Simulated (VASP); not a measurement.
Wanted: the native input for a VASP 6.6.1 run.

```yaml
Task: single point
Functional: PBEsol
Potentials_or_basis: VASP PAW PBE potentials, release 64 (Ta_pv, N)
Cutoff: 520 eV
k_mesh: 18 × 18 × 10
Occupations: gaussian, width 0.15 eV
Spin: no spin polarisation
Dipole_correction: no
Further_INCAR_settings: ALGO = Normal; EDIFF = 1e-06; NBANDS = 20
```

The structure of Ta2N lies in POSCAR:

```
Ta2N
1.0
    3.2256950043      0.0000000000      0.0000000000
   -1.6128475022      2.7935338186      0.0000000000
    0.0000000000      0.0000000000      4.4808129305
Ta N
2 1
Direct
    0.6666666667      0.3333333333      0.7463700642
    0.3333333333      0.6666666667      0.2536299358
    0.0000000000      0.0000000000      0.0000000000
```

One way to write it, as run:

INCAR

```
SYSTEM = Ta2N
ALGO     = Normal         ! electronic algorithm
EDIFF    = 1E-6           ! SCF threshold, eV
ENCUT    = 520            ! plane-wave cutoff, eV
GGA      = PS             ! functional
ISIF     = 2              ! what is computed and relaxed
ISMEAR   = 0              ! smearing method
LASPH    = .True.         ! aspherical terms in the spheres
LCHARG   = .False.        ! write CHGCAR
LREAL    = .False.        ! projectors in reciprocal space
LWAVE    = .False.        ! write WAVECAR
NBANDS   = 20             ! bands
NELM     = 60             ! most SCF steps
PREC     = Accurate       ! precision mode
SIGMA    = 0.15           ! smearing width, eV
```

KPOINTS

```
k-points
0
Gamma
  18 18 10
  0 0 0
```

Potentials or basis: VASP PAW PBE potentials, release 64 (Ta_pv, N).

Command:

```bash
$ cat potpaw_PBE.64/Ta_pv/POTCAR potpaw_PBE.64/N/POTCAR > POTCAR
$ mpirun -np 1 vasp_std > vasp.out
```

Results of the run:

- Pressure: -3.5 GPa
- Largest force: 0.907 eV/Å
- Band gap on the k mesh: zero (an odd number of electrons rules out a gap without spin polarisation)

Caveat: the stress differs along the axes, from -14 to 17 GPa; the PAW data sets were made with another functional, which shifts forces and pressure a little; spin-orbit coupling is left out, which moves the levels of the heavy elements.

Wall time 71 s on 1 thread of Intel(R) Xeon(R) 6975P-C (Granite Rapids), with other jobs on the host, peak memory 0.34 GiB.
